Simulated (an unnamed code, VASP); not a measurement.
One calculation of ZrB2, two programs

```
CELL_PARAMETERS angstrom
0.00000 2.35703 2.35703
2.35703 0.00000 2.35703
2.35703 2.35703 0.00000
ATOMIC_POSITIONS crystal
Zr 0.00000 0.00000 0.00000
B 0.25000 0.25000 0.25000
B 0.75000 0.75000 0.75000
```

Change from the starting cell: species swapped into the VH2 type (Fm-3m, No. 225).

Alike in both runs: task relaxation of cell and atoms; functional PBE; k mesh 7 × 7 × 7; occupations gaussian, width 0.2 eV; no spin polarisation.

|  | VASP | unnamed code |
| --- | --- | --- |
| version | VASP 6.6.1 | unnamed code |
| potentials or method | VASP PAW PBE potentials, release 64 (Zr_sv, B), cutoff 500 eV | scalar-relativistic, plane waves, PAW |
| valence electrons in the cell | 18 | 18 |

The unnamed code gave:

* gap on the k mesh at the Fermi level, each at its own relaxed structure (eV): none
* relaxed volume (Å³/atom): 13.76
* relaxed cell length with the largest relative difference (Å): 3.880

Question: What did VASP give for the same quantities?

Answer: gap on the k mesh at the Fermi level, each at its own relaxed structure (eV): none; relaxed volume (Å³/atom): 13.73; relaxed cell length with the largest relative difference (Å): 3.876.

A gap of «none» marks a metal or a gap that the smearing closes.

Noted on VASP's run: the volume moved by over 15 %.

Time and hardware:

|  | VASP | unnamed code |
| --- | --- | --- |
| wall time | not given | 6.7 s |
| run on | 1 core | 1 thread |
| processor | Intel Xeon Platinum 8488C (Sapphire Rapids) | Arm Neoverse V2 |
| launch command | `mpirun -np 1 vasp_std > vasp.out` | `dft run input.yaml --threads 1 --pin off --max-ram 2560MiB --backend cpu --events-out ev --progress --plain --runs-dir out` |

Each time is that of a single run on a host shared with other jobs, which can slow it. The unnamed code's time covers its whole relaxation, of 8 steps. The unnamed code was a development build.
